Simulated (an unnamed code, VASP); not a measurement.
Mg2FeH6 in VASP and in the unnamed code

```
Mg Fe H
1.0
     0.00000    3.14742    3.14742
     3.14742    0.00000    3.14742
     3.14742    3.14742    0.00000
Mg Fe H
2 1 6
Direct
  0.25000 0.25000 0.25000
  0.75000 0.75000 0.75000
  0.00000 0.00000 0.00000
  0.75703 0.24297 0.24297
  0.24297 0.75703 0.24297
  0.24297 0.75703 0.75703
  0.75703 0.24297 0.75703
  0.24297 0.24297 0.75703
  0.75703 0.75703 0.24297
```

Alike in both runs: task relaxation of the atoms; functional r2SCAN; k mesh 8 × 8 × 8; occupations gaussian, width 0.02 eV; no spin polarisation.

|  | VASP | unnamed code |
| --- | --- | --- |
| version | VASP 6.6.1 | unnamed code |
| potentials or method | VASP PAW PBE potentials, release 64 (Mg, Fe, H) | scalar-relativistic, plane waves, PAW |
| plane-wave cutoff (eV) | 520 | 500 |
| valence electrons in the cell | 18 | 42 |

```tsv
	VASP	unnamed code	unnamed code less VASP
gap on the k mesh at the Fermi level, each at its own relaxed structure (eV)	2.47	2.51	+0.038
```

VASP's potentials were made for PBE, not for r2SCAN. VASP's potentials hold 18 valence electrons a cell and the unnamed code's 42, so a difference there can come from the potentials and not from the codes. The unnamed code's warnings: stress scf threshold loose.

Time and hardware:

|  | VASP | unnamed code |
| --- | --- | --- |
| wall time | not given | 47 s |
| run on | 1 core | 2 threads |
| processor | Intel Xeon 8481C | Intel Xeon at 2.5 GHz (Skylake/Cascade Lake) |
| launch command | `mpirun -np 1 vasp_std > vasp.out` | `dft run input.yaml --threads 2 --pin off --max-ram 5120MiB --backend cpu --events-out ev --progress --plain --runs-dir out` |

Each run was timed once on a shared host, so it is rough. The unnamed code's time covers its whole relaxation, of 4 steps. The unnamed code was a development build.
